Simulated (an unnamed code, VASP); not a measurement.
One calculation of La2O, two programs

```
La O
1.0
     4.95471    0.00000    0.00000
    -2.47735    4.29090    0.00000
     0.00000    0.00000    4.07329
La O
2 1
Direct
  0.66667 0.33333 0.22358
  0.33333 0.66667 0.51886
  0.66667 0.33333 0.71412
```

Alike in both runs: task relaxation of cell and atoms; functional PBE; k mesh 5 × 5 × 5; occupations gaussian, width 0.2 eV; no spin polarisation.

|  | VASP | unnamed code |
| --- | --- | --- |
| version | VASP 6.6.1 | unnamed code |
| potentials or method | VASP PAW PBE potentials, release 64 (La, O_h) | scalar-relativistic, plane waves, PAW |
| plane-wave cutoff (eV) | 1340 | 420 |
| valence electrons in the cell | 28 | 28 |

|  | VASP | unnamed code | unnamed code less VASP |
| --- | --- | --- | --- |
| gap on the k mesh at the Fermi level, each at its own relaxed structure (eV) | none | none | - |
| relaxed volume (Å³/atom) | 27.31 | 27.50 | +0.194 |
| relaxed length of the cell vector where the two differ most in proportion (Å) | 5.714 | 5.744 | +0.0298 |

A gap of «none» marks a metal or a gap that the smearing closes.

Spin-orbit coupling is off throughout.

Cost of the runs:

- unnamed code: 36 s of wall time on 1 thread of an Intel Xeon 6975P-C (Granite Rapids), started by `dft run input.yaml --threads 1 --pin off --max-ram 2560MiB --backend cpu --events-out ev --progress --plain --runs-dir out`.

Each time is that of a single run on a host shared with other jobs, which can slow it. The unnamed code's time covers its whole relaxation, of 16 steps. The unnamed code was a development build. These times show the scale of the cost.
